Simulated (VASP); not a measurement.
# CsH (F-43m) in VASP: single point with PBEsol

Aim: the single point of CsH with PBEsol.

Program: VASP 6.6.1. These are calculated values, not measurements. Logs are shortened: lines on timing, memory, paths and dates and some standing lists are left out, and cuts for length are marked.

## Step 1: The cell of the first run

The structure is cubic, space group F-43m (No. 216). Conventional cell: a = 6.909 Å, b = 6.909 Å, c = 6.909 Å, α = 90.00°, β = 90.00°, γ = 90.00°. Within 3.9 Å of Cs (site symmetry -43m) lie 4 H at 2.99 Å. Within 3.9 Å of H (site symmetry -43m) lie 4 Cs at 2.99 Å.

## Step 2: Single point, PBEsol, non-collinear spin, zero start, spin-orbit coupling (41.23 Å³/atom)

Contents of INCAR:

```
  PREC = Accurate
  ENCUT = 500
  EDIFF = 1E-6
  ISMEAR = 0
  SIGMA = 0.02
  LREAL = F
  LASPH = T
  NELM = 200
  ALGO = Normal
  ISIF = 2
  LWAVE = F
  LCHARG = F
  MAGMOM = 0 0 0 0 0 0
  LORBIT = 11
  LSORBIT = T
  GGA_COMPAT = F
  LORBMOM = T
  GGA = PS
  NBANDS = 22
```

Contents of KPOINTS:

```
Automatic mesh
0
Gamma
  6 6 6
```

Contents of POSCAR:

```
CsH
1.0
    0.0000000000      3.4546000000      3.4546000000
    3.4546000000      0.0000000000      3.4546000000
    3.4546000000      3.4546000000      0.0000000000
Cs H
1 1
Direct
    0.0000000000      0.0000000000      0.0000000000
    0.2500000000      0.2500000000      0.2500000000
```

Potentials or basis: VASP PAW PBE potentials, release 64 (Cs_sv, H).

Run with:

```sh
cat potpaw_PBE.64/Cs_sv/POTCAR potpaw_PBE.64/H/POTCAR > POTCAR
mpirun -np 1 vasp_ncl > vasp.out
```

OUTCAR:

```text
PREC = Accurate
   ENCUT = 500
   EDIFF = 1E-6
   ISMEAR = 0
   LREAL = F
   LASPH = T
   NELM = 200
   ISIF = 2
   LORBIT = 11
   LSORBIT = T
   GGA = PS

 ion  position               nearest neighbor table
   1  0.000  0.000  0.000-
   2  0.250  0.250  0.250-

  LATTYP: Found a face centered cubic cell.
 ALAT       =     6.9092000000

  Lattice vectors:

 A1 = (   0.0000000000,   3.4546000000,   3.4546000000)
 A2 = (   3.4546000000,   0.0000000000,   3.4546000000)
 A3 = (   3.4546000000,   3.4546000000,   0.0000000000)

Analysis of symmetry for initial positions (statically):
=====================================================================
 Subroutine PRICEL returns:
 Original cell was already a primitive cell.

 Routine SETGRP: Setting up the symmetry group for a
 face centered cubic supercell.

 Subroutine GETGRP returns: Found 24 space group operations
 (whereof 24 operations were pure point group operations)
 out of a pool of 48 trial point group operations.

The static configuration has the point symmetry T_d .

Analysis of symmetry for dynamics (positions and initial velocities):
=====================================================================
 Subroutine PRICEL returns:
 Original cell was already a primitive cell.

 Routine SETGRP: Setting up the symmetry group for a
 face centered cubic supercell.

 Subroutine GETGRP returns: Found 24 space group operations
 (whereof 24 operations were pure point group operations)
 out of a pool of 48 trial point group operations.

The dynamic configuration has the point symmetry T_d .

Analysis of structural, dynamic, and magnetic symmetry:
=====================================================================
 Subroutine PRICEL returns:
 Original cell was already a primitive cell.

 Routine SETGRP: Setting up the symmetry group for a
 face centered cubic supercell.

 Subroutine GETGRP returns: Found 24 space group operations
 (whereof 24 operations were pure point group operations)
 out of a pool of 48 trial point group operations.

The overall configuration has the point symmetry T_d .

 Subroutine INISYM returns: Found 24 space group operations
 (whereof 24 operations are pure point group operations),
 and found     1 'primitive' translations

----------------------------------------------------------------------------------------

                                     Primitive cell

  volume of cell :      82.4562

  direct lattice vectors                    reciprocal lattice vectors
     0.000000000  3.454600000  3.454600000    -0.144734557  0.144734557  0.144734557
     3.454600000  0.000000000  3.454600000     0.144734557 -0.144734557  0.144734557
     3.454600000  3.454600000  0.000000000     0.144734557  0.144734557 -0.144734557

  length of vectors
     4.885542173  4.885542173  4.885542173     0.250687606  0.250687606  0.250687606

  position of ions in fractional coordinates (direct lattice)
     0.000000000  0.000000000  0.000000000
     0.250000000  0.250000000  0.250000000

  ion indices of the primitive-cell ions
   primitive index   ion index
                 1           1
                 2           2

----------------------------------------------------------------------------------------

 KPOINTS: Automatic mesh

Automatic generation of k-mesh.
 Grid dimensions read from file:
 generate k-points for:    6    6    6

 Generating k-lattice:

  Cartesian coordinates                     Fractional coordinates (reciprocal lattice)
    -0.024122426  0.024122426  0.024122426     0.166666667  0.000000000  0.000000000
     0.024122426 -0.024122426  0.024122426     0.000000000  0.166666667  0.000000000
     0.024122426  0.024122426 -0.024122426     0.000000000  0.000000000  0.166666667

  Length of vectors
     0.041781268  0.041781268  0.041781268

  Shift w.r.t. Gamma in fractional coordinates (k-lattice)
     0.000000000  0.000000000  0.000000000

 Subroutine IBZKPT returns following result:
 ===========================================

 Found     22 irreducible k-points:

 Following reciprocal coordinates:
            Coordinates               Weight
  0.000000  0.000000  0.000000      1.000000
  0.166667  0.000000  0.000000      4.000000
 -0.166667  0.000000  0.000000      4.000000
  0.333333  0.000000  0.000000      4.000000
 -0.333333  0.000000  0.000000      4.000000
[... 38 lines left out ...]
   NSW    =      0    number of steps for IOM
   IBRION =     -1    ionic relax: 0-MD 1-quasi-New 2-CG
   NFREE  =      0    steps in history (QN), initial steepest desc. (CG)
   ISIF   =      2    stress and relaxation
   ISYM   =      2    0-nonsym 1-usesym 2-fastsym
   POTIM  = 0.5000    time-step for ionic-motion
   TEBEG  =    0.0;   TEEND  =   0.0 temperature during run
   PSTRESS=    0.0 pullay stress
   NELECT =      10.0000    total number of electrons
   NUPDOWN=      -1.0000    fix difference up-down
   EMIN   =  10.00;   EMAX   =-10.00  energy-range for DOS
   EFERMI =   0.00;   METHOD = LEGACY
   ISMEAR =     0;   SIGMA  =   0.02  broadening in eV -4-tet -1-fermi 0-gaus
   EFERMI_NEDOS =   21; number of points for ismear=-14 and -15
   IALGO  =     38    algorithm
   IMIX   =      4    mixing-type and parameters
     AMIX     =   0.40;   BMIX     =  1.00
     AMIX_MAG =   1.60;   BMIX_MAG =  1.00
  volume/ion in A,a.u.               =      41.23       278.22
  Fermi-wavevector in a.u.,A,eV,Ry     =   0.810340  1.531320  8.934269  0.656650
  Thomas-Fermi vector in A             =   1.919497
   LORBIT       =     11    0 simple, 1 ext, 2 COOP (PROOUT), +10 PAW based schemes
   GGA     = PS    functional components
   LHFCALC =     F    Hartree Fock is set to
   AEXX    =    0.0000 exact exchange contribution
   IVDW    =     0    specifies the selected vdW correction
   LEPSILON=     F    determine dielectric tensor
   LRPA    =     F    only Hartree local field effects (RPA)
 Gauss-broadening in eV      SIGMA  =   0.02
  energy-cutoff  :      500.00
  volume of cell :       82.46
 maximum number of plane-waves:      4242
   NGX = 17   NGY = 17   NGZ = 17

 number of electron      10.0000000 magnetization       0.0000000      0.0000000      0.0000000

 number of electron       9.9999999 magnetization      -0.0000000     -0.0000000     -0.0000000

 number of electron       9.9999999 magnetization       0.0000000      0.0000000      0.0000000

 number of electron       9.9999999 magnetization      -0.0000000      0.0000000     -0.0000000

 number of electron       9.9999999 magnetization       0.0000000      0.0000000     -0.0000000

 Free energy of the ion-electron system (eV)
  ---------------------------------------------------
  ext. energy  EPLUGINS =         0.00000000
  ---------------------------------------------------
  free energy    TOTEN  =        -4.60182077 eV

  energy without entropy =       -4.60182077  energy(sigma->0) =       -4.60182077

 E-fermi :  -0.7956     XC(G=0):  -6.2857

 val. band max:       -0.8990657352   @ k =  -0.3333   0.5000   0.1667
 cond. band min:       1.8034183853   @ k =   0.5000   0.5000   0.0000
 fundamental gap:      2.7024841205
 Fermi energy:        -0.7956212228

 k-point     1 :       0.0000    0.0000    0.0000
  band No.  band energies     occupation
      1     -22.0541      1.00000
      2     -22.0541      1.00000
      3      -9.7852      1.00000
      4      -9.7852      1.00000
      5      -8.1894      1.00000
      6      -8.1894      1.00000
[... 539 lines left out ...]
     21       7.1886      0.00000
     22       7.1938      0.00000

------------------------ aborting loop because EDIFF is reached ----------------------------------------

  FORCE on cell =-STRESS in cart. coord.  units (eV):
  Direction    XX          YY          ZZ          XY          YZ          ZX
  --------------------------------------------------------------------------------------
  -------------------------------------------------------------------------------------
  Total       -0.0971252     -0.0971252     -0.0971252      0.0000000      0.0000000     -0.0000000
  in kB       -1.8872062     -1.8872062     -1.8872062      0.0000000      0.0000000     -0.0000000
  external PRESSURE =      -1.8872062 kB  Pullay stress =       0.0000000 kB

 VOLUME and BASIS-vectors are now :
 -----------------------------------------------------------------------------
  energy-cutoff  :      500.00
  volume of cell :       82.46
      direct lattice vectors                 reciprocal lattice vectors
     0.000000000  3.454600000  3.454600000    -0.144734557  0.144734557  0.144734557
     3.454600000  0.000000000  3.454600000     0.144734557 -0.144734557  0.144734557
     3.454600000  3.454600000  0.000000000     0.144734557  0.144734557 -0.144734557

 POSITION                                       TOTAL-FORCE (eV/Angst)
 -----------------------------------------------------------------------------------
      0.00000      0.00000      0.00000         0.000000      0.000000      0.000000
      1.72730      1.72730      1.72730        -0.000000     -0.000000     -0.000000
 -----------------------------------------------------------------------------------
    total drift:                                0.000000      0.000000      0.000000

  FREE ENERGIE OF THE ION-ELECTRON SYSTEM (eV)
  ---------------------------------------------------
  free  energy   TOTEN  =        -4.6018207656 eV

  energy  without entropy=       -4.6018207656  energy(sigma->0) =       -4.60182077

 orbital moment (x)

 # of ion     p       d       tot
 ----------------------------------------
  1         0.000   0.000   0.000
  2        -0.000   0.000  -0.000
 ----------------------------------------
            0.000   0.000   0.000

 orbital moment (y)

 # of ion     p       d       tot
 ----------------------------------------
  1        -0.000  -0.000  -0.000
  2         0.000   0.000   0.000
 ----------------------------------------
           -0.000  -0.000  -0.000

 orbital moment (z)

 # of ion     p       d       tot
 ----------------------------------------
  1         0.000  -0.000  -0.000
  2         0.000   0.000   0.000
 ----------------------------------------
            0.000  -0.000  -0.000

 Spin-Orbit-Coupling matrix elements

 Ion:    1  E_soc:     -0.3282183
 l=   1
     0.0000000    -0.0546769    -0.0546769
    -0.0546769     0.0000000    -0.0546769
    -0.0546769    -0.0546769     0.0000000
 l=   2
     0.0000000    -0.0000130     0.0000000    -0.0000130    -0.0000131
    -0.0000130     0.0000000    -0.0000099    -0.0000130    -0.0000033
     0.0000000    -0.0000099     0.0000000    -0.0000099     0.0000000
    -0.0000130    -0.0000130    -0.0000099     0.0000000    -0.0000033
    -0.0000131    -0.0000033     0.0000000    -0.0000033     0.0000000
 l=   3
     0.0000000     0.0000000     0.0000000     0.0000000     0.0000000     0.0000000     0.0000000
     0.0000000     0.0000000     0.0000000     0.0000000     0.0000000     0.0000000     0.0000000
     0.0000000     0.0000000     0.0000000     0.0000000     0.0000000     0.0000000     0.0000000
     0.0000000     0.0000000     0.0000000     0.0000000     0.0000000     0.0000000     0.0000000
     0.0000000     0.0000000     0.0000000     0.0000000     0.0000000     0.0000000     0.0000000
     0.0000000     0.0000000     0.0000000     0.0000000     0.0000000     0.0000000     0.0000000
     0.0000000     0.0000000     0.0000000     0.0000000     0.0000000     0.0000000     0.0000000

 Ion:    2  E_soc:     -0.0000000
 l=   1
     0.0000000    -0.0000000    -0.0000000
    -0.0000000     0.0000000    -0.0000000
    -0.0000000    -0.0000000     0.0000000
 l=   2
     0.0000000     0.0000000     0.0000000     0.0000000     0.0000000
     0.0000000     0.0000000     0.0000000     0.0000000     0.0000000
     0.0000000     0.0000000     0.0000000     0.0000000     0.0000000
     0.0000000     0.0000000     0.0000000     0.0000000     0.0000000
     0.0000000     0.0000000     0.0000000     0.0000000     0.0000000
 l=   3
     0.0000000     0.0000000     0.0000000     0.0000000     0.0000000     0.0000000     0.0000000
     0.0000000     0.0000000     0.0000000     0.0000000     0.0000000     0.0000000     0.0000000
     0.0000000     0.0000000     0.0000000     0.0000000     0.0000000     0.0000000     0.0000000
     0.0000000     0.0000000     0.0000000     0.0000000     0.0000000     0.0000000     0.0000000
     0.0000000     0.0000000     0.0000000     0.0000000     0.0000000     0.0000000     0.0000000
     0.0000000     0.0000000     0.0000000     0.0000000     0.0000000     0.0000000     0.0000000
     0.0000000     0.0000000     0.0000000     0.0000000     0.0000000     0.0000000     0.0000000

 total charge

# of ion       s       p       d       tot
------------------------------------------
    1        1.853   4.678   0.039   6.570
    2        0.478   0.000   0.000   0.479
--------------------------------------------------
tot          2.331   4.679   0.039   7.049

 magnetization (x)

# of ion       s       p       d       tot
------------------------------------------
    1        0.000   0.000  -0.000   0.000
    2        0.000   0.000   0.000   0.000
--------------------------------------------------
tot          0.000   0.000  -0.000   0.000

 magnetization (y)

# of ion       s       p       d       tot
------------------------------------------
    1        0.000   0.000   0.000   0.000
    2        0.000   0.000   0.000   0.000
--------------------------------------------------
tot          0.000   0.000   0.000   0.000

 magnetization (z)

# of ion       s       p       d       tot
------------------------------------------
    1       -0.000  -0.000  -0.000  -0.000
    2        0.000   0.000   0.000   0.000
--------------------------------------------------
tot          0.000  -0.000  -0.000  -0.000
```

It took 2 min on 1 thread of Intel Xeon 8481C, shared host; peak memory 0.4 GiB.

Results:

* Free energy: -4.6018 eV
* Pressure: -0.2 GPa
* Net moment: 0.00 μB per cell
* Valence electrons inside the program's atomic spheres: Cs 6.57; H 0.48

Moments on the atoms (μB; x, y, z):
```
Cs  0.00 0.00 0.00
H   0.00 0.00 0.00
```

Caveat: the PAW data sets were made with another functional, which shifts forces and pressure a little.
